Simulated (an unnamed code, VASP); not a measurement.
## ScPd in VASP and in the unnamed code

```
CELL_PARAMETERS angstrom
3.28300 0.00000 0.00000
0.00000 3.28300 0.00000
0.00000 0.00000 3.28300
ATOMIC_POSITIONS crystal
Sc 0.48500 0.48500 0.48500
Pd 0.01500 0.01500 0.01500
```

Change from the starting cell: shortest bond scaled by 0.94, LAPW.

Alike in both runs: task single point; functional LDA; k mesh 9 × 9 × 9; occupations fermi-dirac, width 0.05 eV; no spin polarisation.

```csv
,VASP,unnamed code
version,VASP 6.6.1,unnamed code
potentials or method,"VASP PAW LDA potentials, release 64 (Sc_sv, Pd), cutoff 520 eV","all-electron LAPW, scalar-relativistic"
```

The unnamed code gave:

```
pressure (GPa)                                                : -5.0
traceless stress, the component that is largest in VASP (GPa) : 0.36
rms of the force components (eV/Å)                            : 0.267
```

What did VASP give for the same quantities?

Pressure (GPa): -4.5; traceless stress, the component that is largest in VASP (GPa): 0.38; rms of the force components (eV/Å): 0.276.

LDA's correlation is that of Perdew and Zunger in VASP and of Perdew and Wang (1992) in the unnamed code. Atom by atom the forces differ by 0.009 eV/Å (rms over components). The unnamed code ran all-electron here, and VASP with PAW potentials.

Time and hardware:

- unnamed code: 27 s of wall time on 1 thread of an Intel Xeon Platinum 8488C (Sapphire Rapids), started by `dft run input.yaml --threads 1 --pin off --max-ram 2048MiB --backend cpu --events-out ev --progress --plain --runs-dir out`.

Each time is that of a single run on a host shared with other jobs, which can slow it. A run may also have computed things that aren't shown. The unnamed code was a development build.
